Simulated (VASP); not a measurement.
Input of a VASP 6.6.1 run:

The input INCAR:

```
SYSTEM = Ta6Si
PREC = Accurate
ENCUT = 520
EDIFF = 1E-7
ISMEAR = 0
SIGMA = 0.1
LREAL = .FALSE.
LASPH = .TRUE.
NELM = 100
ALGO = Normal
ISIF = 2
LWAVE = .FALSE.
LCHARG = .FALSE.
LDIPOL = .TRUE.
IDIPOL = 3
DIPOL = 0.5 0.5 0.349
GGA = PE
NBANDS = 44
```

File KPOINTS:

```
regular mesh
0
G
  6 6 1
  0 0 0
```

File POSCAR:

```
Ta6Si
1.0
    4.6937283333      0.0000000000      0.0000000000
   -2.3468641667      4.0648879751      0.0000000000
    0.0000000000      0.0000000000     19.9881921067
Ta Si
6 1
Direct
    0.6666666667      0.3333333333      0.2001181487
    0.3333333333      0.6666666667      0.2480516125
    0.0000000000      0.0000000000      0.2959850764
    0.6666666667      0.3333333333      0.3401842440
    0.3333333333      0.6666666667      0.3819724415
    0.0000000000      0.0000000000      0.4246603225
    0.0000000000      0.0000000000      0.5513161403
```

Potentials or basis: VASP PAW PBE potentials, release 64 (Ta_pv, Si).

Launch:

```sh
$ cat potpaw_PBE.64/Ta_pv/POTCAR potpaw_PBE.64/Si/POTCAR > POTCAR
$ mpirun -np 1 vasp_std > vasp.out
```

**Question.** Estimate the band gap on the k mesh.

**Answer.** Zero (bands 35 and 36 overlap by 0.05 eV).

**Question.** What does it give for the largest force?

**Answer.** 1.878 eV/Å.

Forces in eV/Å, atoms in the order of the input:
```
Ta   0.000  0.000  1.784
Ta   0.000  0.000 -0.393
Ta   0.000  0.000 -1.878
Ta   0.000  0.000  0.160
Ta   0.000  0.000  0.779
Ta   0.000  0.000 -0.449
Si   0.000  0.000 -0.003
```

Caveat: spin-orbit coupling is left out, which moves the levels of the heavy elements.

Time and hardware: the PBE single point behind this (7 atoms in its input) took 7.7 min of wall time on one MPI rank of Intel Xeon Platinum 8259CL (Skylake/Cascade Lake). The host was shared, so the time is rough.
